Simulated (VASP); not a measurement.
# B (P6/mmm) in VASP: relaxation of cell and atoms with r2SCAN

Aim: the relaxation of cell and atoms of B with r2SCAN.

Everything below comes from runs of VASP 6.6.1. Logs are shortened: lines on timing, memory, paths and dates and some standing lists are left out, and cuts for length are marked.

## Step 1: The cell of the first run

Symmetry: P6/mmm, No. 191, hexagonal system. Conventional cell: a = 3.331 Å, b = 3.331 Å, c = 1.908 Å, α = 90.00°, β = 90.00°, γ = 120.00°. Within 2.5 Å of B (site symmetry 6/mmm) lie 14 B at 1.91 to 2.15 Å. B (site symmetry -6m2) has 11 B at 1.91 to 2.15 Å within 2.5 Å.

This isn't the form of B at room conditions, which is rhombohedral.

## Step 2: Relaxation of cell and atoms, r2SCAN

POSCAR

```
B
1.0
    3.3309331010      0.0000000000      0.0000000000
   -1.6654665505      2.8846726838      0.0000000000
    0.0000000000      0.0000000000      1.9081102800
B
3
Direct
    0.0000000000      0.0000000000      0.0000000000
    0.3333333333      0.6666666667      0.5000000000
    0.6666666667      0.3333333333      0.5000000000
```

INCAR.step1

```
SYSTEM = B
  PREC = Accurate
  ENCUT = 600
  ISMEAR = 0
  SIGMA = 0.1
  LREAL = .False.
  LASPH = .True.
  NELM = 60
  GGA = PE
  ALGO = Normal
  EDIFF = 1E-4
  LWAVE = .True.
  LCHARG = .False.
```

INCAR.step2

```
SYSTEM = B
  PREC = Accurate
  ENCUT = 600
  EDIFF = 1E-6
  ISMEAR = 0
  SIGMA = 0.1
  LREAL = .False.
  LASPH = .True.
  NELM = 60
  ALGO = Normal
  ISIF = 3
  LWAVE = .False.
  LCHARG = .False.
  METAGGA = R2SCAN
  LMIXTAU = .True.
  IBRION = 2
  NSW = 100
  EDIFFG = -0.01
  ISTART = 1
```

KPOINTS

```
regular mesh
0
Gamma
  18 18 24
  0 0 0
```

Potentials or basis: VASP PAW PBE potentials, release 64 (B).

Launch:

```console
> cat potpaw_PBE.64/B/POTCAR > POTCAR
> cp INCAR.step1 INCAR
> mpirun -np 1 vasp_std > vasp.out
> cp INCAR.step2 INCAR
> mpirun -np 1 vasp_std > vasp.out
```

OUTCAR:

```text
SYSTEM = B
   PREC = Accurate
   ENCUT = 600
   EDIFF = 1E-6
   ISMEAR = 0
   LREAL = .False.
   LASPH = .True.
   NELM = 60
   ISIF = 3
   METAGGA = R2SCAN
   IBRION = 2
   NSW = 100
   EDIFFG = -0.01
   ISTART = 1

 ion  position               nearest neighbor table
   1  0.000  0.000  0.000-   2 2.15   3 2.15   2 2.15   3 2.15   3 2.15   3 2.15   2 2.15   2 2.15
                             3 2.15   3 2.15   2 2.15   2 2.15
   2  0.333  0.667  0.500-   3 1.92   3 1.92   3 1.92   1 2.15   1 2.15   1 2.15   1 2.15   1 2.15
                             1 2.15
   3  0.667  0.333  0.500-   2 1.92   2 1.92   2 1.92   1 2.15   1 2.15   1 2.15   1 2.15   1 2.15
                             1 2.15

  LATTYP: Found a hexagonal cell.
 ALAT       =     3.3309331010
 C/A-ratio  =     0.5728455727

  Lattice vectors:

 A1 = (   3.3309331010,   0.0000000000,   0.0000000000)
 A2 = (  -1.6654665505,   2.8846726838,   0.0000000000)
 A3 = (   0.0000000000,   0.0000000000,   1.9081102800)

Analysis of symmetry for initial positions (statically):
=====================================================================
 Subroutine PRICEL returns:
 Original cell was already a primitive cell.

 Routine SETGRP: Setting up the symmetry group for a
 hexagonal supercell.

 Subroutine GETGRP returns: Found 24 space group operations
 (whereof 24 operations were pure point group operations)
 out of a pool of 24 trial point group operations.

The static configuration has the point symmetry D_6h.

Analysis of symmetry for dynamics (positions and initial velocities):
=====================================================================
 Subroutine PRICEL returns:
 Original cell was already a primitive cell.

 Routine SETGRP: Setting up the symmetry group for a
 hexagonal supercell.

 Subroutine GETGRP returns: Found 24 space group operations
 (whereof 24 operations were pure point group operations)
 out of a pool of 24 trial point group operations.

The dynamic configuration has the point symmetry D_6h.

 Subroutine INISYM returns: Found 24 space group operations
 (whereof 24 operations are pure point group operations),
 and found     1 'primitive' translations

----------------------------------------------------------------------------------------

                                     Primitive cell

  volume of cell :      18.3344

  direct lattice vectors                    reciprocal lattice vectors
     3.330933101  0.000000000  0.000000000     0.300216177  0.173329890  0.000000000
    -1.665466550  2.884672684  0.000000000     0.000000000  0.346659781  0.000000000
     0.000000000  0.000000000  1.908110280     0.000000000  0.000000000  0.524078724

  length of vectors
     3.330933101  3.330933101  1.908110280     0.346659781  0.346659781  0.524078724

  position of ions in fractional coordinates (direct lattice)
     0.000000000  0.000000000  0.000000000
     0.333333333  0.666666667  0.500000000
     0.666666667  0.333333333  0.500000000

  ion indices of the primitive-cell ions
   primitive index   ion index
                 1           1
                 2           2
                 3           3

----------------------------------------------------------------------------------------

 KPOINTS: regular mesh

Automatic generation of k-mesh.
 Grid dimensions read from file:
 generate k-points for:   18   18   24

 Generating k-lattice:

  Cartesian coordinates                     Fractional coordinates (reciprocal lattice)
     0.016678676  0.009629438  0.000000000     0.055555556  0.000000000  0.000000000
     0.000000000  0.019258877  0.000000000     0.000000000  0.055555556  0.000000000
     0.000000000  0.000000000  0.021836613     0.000000000  0.000000000  0.041666667

  Length of vectors
     0.019258877  0.019258877  0.021836613

  Shift w.r.t. Gamma in fractional coordinates (k-lattice)
     0.000000000  0.000000000  0.000000000

 Subroutine IBZKPT returns following result:
 ===========================================

 Found    481 irreducible k-points:

 Following reciprocal coordinates:
            Coordinates               Weight
  0.000000  0.000000  0.000000      1.000000
  0.055556  0.000000  0.000000      6.000000
  0.111111  0.000000  0.000000      6.000000
  0.166667  0.000000  0.000000      6.000000
  0.222222  0.000000  0.000000      6.000000
  0.277778  0.000000  0.000000      6.000000
[... 16 lines left out ...]
  0.333333  0.111111  0.000000     12.000000
  0.388889  0.111111  0.000000     12.000000
 [... further k-points ...]
   k-points           NKPTS =    481   k-points in BZ     NKDIM =    481   number of bands    NBANDS=      8
   number of dos      NEDOS =    301   number of ions     NIONS =      3
   total plane-waves  NPLWV =  12544
   dimension x,y,z NGX =    28 NGY =   28 NGZ =   16
   dimension x,y,z NGXF=    56 NGYF=   56 NGZF=   32
   ions per type =               3
   NGX,Y,Z   is equivalent  to a cutoff of  13.97, 13.97, 13.94 a.u.
   NGXF,Y,Z  is equivalent  to a cutoff of  27.95, 27.95, 27.88 a.u.
 SYSTEM =  B
   PREC   = accura    normal or accurate (medium, high low for compatibility)
   ISTART =      1    job   : 0-new  1-cont  2-samecut
   ICHARG =      0    charge: 1-file 2-atom 10-const
   ISPIN  =      1    spin polarized calculation?
   LNONCOLLINEAR =      F non collinear calculations
   LSORBIT =      F    spin-orbit coupling
   LASPH  =      T    aspherical Exc in radial PAW
   ENCUT  =  600.0 eV  44.10 Ry    6.64 a.u.   6.65  6.65  3.81*2*pi/ulx,y,z
   NELM   =     60;   NELMIN=  2; NELMDL=  0     # of ELM steps
   EDIFF  = 0.1E-05   stopping-criterion for ELM
   LREAL  =      F    real-space projection
   EDIFFG = -.1E-01   stopping-criterion for IOM
   NSW    =    100    number of steps for IOM
   IBRION =      2    ionic relax: 0-MD 1-quasi-New 2-CG
   NFREE  =      1    steps in history (QN), initial steepest desc. (CG)
   ISIF   =      3    stress and relaxation
   ISYM   =      2    0-nonsym 1-usesym 2-fastsym
   POTIM  = 0.5000    time-step for ionic-motion
   TEBEG  =    0.0;   TEEND  =   0.0 temperature during run
   PSTRESS=    0.0 pullay stress
   NELECT =       9.0000    total number of electrons
   NUPDOWN=      -1.0000    fix difference up-down
   EMIN   =  10.00;   EMAX   =-10.00  energy-range for DOS
   EFERMI =   0.00;   METHOD = LEGACY
   ISMEAR =     0;   SIGMA  =   0.10  broadening in eV -4-tet -1-fermi 0-gaus
   EFERMI_NEDOS =   21; number of points for ismear=-14 and -15
   IALGO  =     38    algorithm
   IMIX   =      4    mixing-type and parameters
     AMIX     =   0.40;   BMIX     =  1.00
     AMIX_MAG =   1.60;   BMIX_MAG =  1.00
  volume/ion in A,a.u.               =       6.11        41.24
  Fermi-wavevector in a.u.,A,eV,Ry     =   1.291419  2.440427 22.691278  1.667762
  Thomas-Fermi vector in A             =   2.423190
   LORBIT       =      0    0 simple, 1 ext, 2 COOP (PROOUT), +10 PAW based schemes
   METAGGA = R2SCAN    functional components
   LHFCALC =     F    Hartree Fock is set to
   AEXX    =    0.0000 exact exchange contribution
   IVDW    =     0    specifies the selected vdW correction
   LEPSILON=     F    determine dielectric tensor
   LRPA    =     F    only Hartree local field effects (RPA)
 conjugate gradient relaxation of ions
 non-spin polarized calculation
 Gauss-broadening in eV      SIGMA  =   0.10
  energy-cutoff  :      600.00
  volume of cell :       18.33
 maximum number of plane-waves:       626
 NGX is ok and might be reduce to    28

--------------------------------------- Ionic step        1  -------------------------------------------

 number of electron       9.0000000 magnetization

 Free energy of the ion-electron system (eV)
  ---------------------------------------------------
  ext. energy  EPLUGINS =         0.00000000
  ---------------------------------------------------
  free energy    TOTEN  =       -16.80108759 eV

  energy without entropy =      -16.79666110  energy(sigma->0) =      -16.79887434

------------------------ aborting loop because EDIFF is reached ----------------------------------------

  FORCE on cell =-STRESS in cart. coord.  units (eV):
  Direction    XX          YY          ZZ          XY          YZ          ZX
  --------------------------------------------------------------------------------------
  -------------------------------------------------------------------------------------
  Total        0.2950814      0.2950814     -0.5186200      0.0000000     -0.0000000      0.0000000
  in kB       25.7861531     25.7861531    -45.3204170      0.0000000     -0.0000000      0.0000000
  external PRESSURE =       2.0839631 kB  Pullay stress =       0.0000000 kB
[... 92 lines left out ...]
  FREE ENERGIE OF THE ION-ELECTRON SYSTEM (eV)
  ---------------------------------------------------
  free  energy   TOTEN  =       -16.8500187171 eV

  energy  without entropy=      -16.8457483140  energy(sigma->0) =      -16.84788352

[... ionic steps 4 to 29 ...]

--------------------------------------- Ionic step       30  -------------------------------------------

 number of electron       9.0000000 magnetization

------------------------ aborting loop because EDIFF is reached ----------------------------------------
[... 69 lines left out ...]
--------------------------------------- Ionic step       32  -------------------------------------------

 number of electron       9.0000000 magnetization

 Free energy of the ion-electron system (eV)
  ---------------------------------------------------
  ext. energy  EPLUGINS =         0.00000000
  ---------------------------------------------------
  free energy    TOTEN  =       -18.54284514 eV

  energy without entropy =      -18.53852203  energy(sigma->0) =      -18.54068359

 E-fermi :   5.0955     XC(G=0): -11.6937

 val. band max:        5.0946570798   @ k =   0.3889   0.2222   0.2083
 cond. band min:       5.0970485829   @ k =   0.3889   0.2222   0.2083
 fundamental gap:      0.0023915031
 Fermi energy:         5.0955297526

 k-point     1 :       0.0000    0.0000    0.0000
  band No.  band energies     occupation
      1      -9.6773      2.00000
      2      -2.3188      2.00000
      3      -2.2916      2.00000
      4       0.2743      2.00000
      5       0.2743      2.00000
      6       0.2840      2.00000
      7       0.2840      2.00000
      8      10.3684      0.00000
[... 243 lines left out ...]
 k-point    24 :       0.3889    0.1111    0.0000
  band No.  band energies     occupation
      1      -7.8055      2.00000
      2      -6.8127      2.00000
      3      -4.4442      2.00000
      4      -1.1460      2.00000
      5       3.1395      2.00000
      6       4.8124      1.99994
      7       6.3413      0.00000
      8       7.1953      0.00000

 [... further k-points ...]

------------------------ aborting loop because EDIFF is reached ----------------------------------------

  FORCE on cell =-STRESS in cart. coord.  units (eV):
  Direction    XX          YY          ZZ          XY          YZ          ZX
  --------------------------------------------------------------------------------------
  -------------------------------------------------------------------------------------
  Total        0.0062955      0.0062955     -0.0276870      0.0000000      0.0000000     -0.0000000
  in kB        0.3788796      0.3788796     -1.6662869      0.0000000      0.0000000     -0.0000000
  external PRESSURE =      -0.3028425 kB  Pullay stress =       0.0000000 kB
[... 18 lines left out ...]
  FREE ENERGIE OF THE ION-ELECTRON SYSTEM (eV)
  ---------------------------------------------------
  free  energy   TOTEN  =       -18.5428451443 eV

  energy  without entropy=      -18.5385220286  energy(sigma->0) =      -18.54068359

 reached required accuracy - stopping structural energy minimisation
```

Run time: 80 min. Hardware: 1 thread of Intel Xeon Platinum 8259CL at 2.50GHz (Skylake/Cascade Lake), shared host; peak memory 0.19 GiB.

What came out:

| Quantity | Value |
| --- | --- |
| Free energy | -18.5428 eV |
| Relaxed volume | 8.87 Å³/atom |
| Relaxed cell | a = 4.402 Å, b = 4.402 Å, c = 1.586 Å, α = 90.00°, β = 90.00°, γ = 120.00° |
| Space group after relaxing (to 0.1 Å) | P6/mmm (No. 191) |
| Pressure after relaxing | 0.0 GPa |
| Band gap on the k mesh | zero (an odd number of electrons rules out a gap without spin polarisation) |

Stress tensor (GPa, compression positive):
```
 0.04  0.00  0.00
 0.00  0.04  0.00
 0.00  0.00 -0.17
```

Final structure:
```cif
data_structure
_symmetry_space_group_name_H-M 'P 1'
_symmetry_Int_Tables_number 1
_cell_length_a 4.4025
_cell_length_b 4.4025
_cell_length_c 1.5860
_cell_angle_alpha 90.000
_cell_angle_beta 90.000
_cell_angle_gamma 120.000
_cell_volume 26.62
loop_
_atom_site_label
_atom_site_type_symbol
_atom_site_fract_x
_atom_site_fract_y
_atom_site_fract_z
_atom_site_occupancy
B1 B 0.00000 0.00000 0.00000 1
B2 B 0.33333 0.66667 0.50000 1
B3 B 0.66667 0.33333 0.50000 1
```

Levels at points of the mesh, in eV from the Fermi level:
```csv
k point,band 1,band 2,band 3,band 4,band 5,band 6,band 7,band 8
"(0.00, 0.00, 0.00)",-14.77,-7.41,-7.39,-4.82,-4.82,-4.81,-4.81,5.27
"(0.50, 0.00, 0.00)",-12.52,-12.50,-8.75,-7.22,-0.62,-0.62,1.46,1.48
"(0.00, 0.00, 0.50)",-5.70,-4.93,-3.52,4.63,7.46,7.60,7.60,8.79
"(0.50, 0.00, 0.50)",-5.01,-4.79,-4.30,4.19,5.96,6.09,6.52,8.07
```

Caveat: the volume moved by over 15 % at a fixed basis, so the end points are rough; the PAW data sets were made with another functional, which shifts forces and pressure a little; an odd number of electrons without spin polarisation forces a metal; a magnetic or distorted state may lie lower.
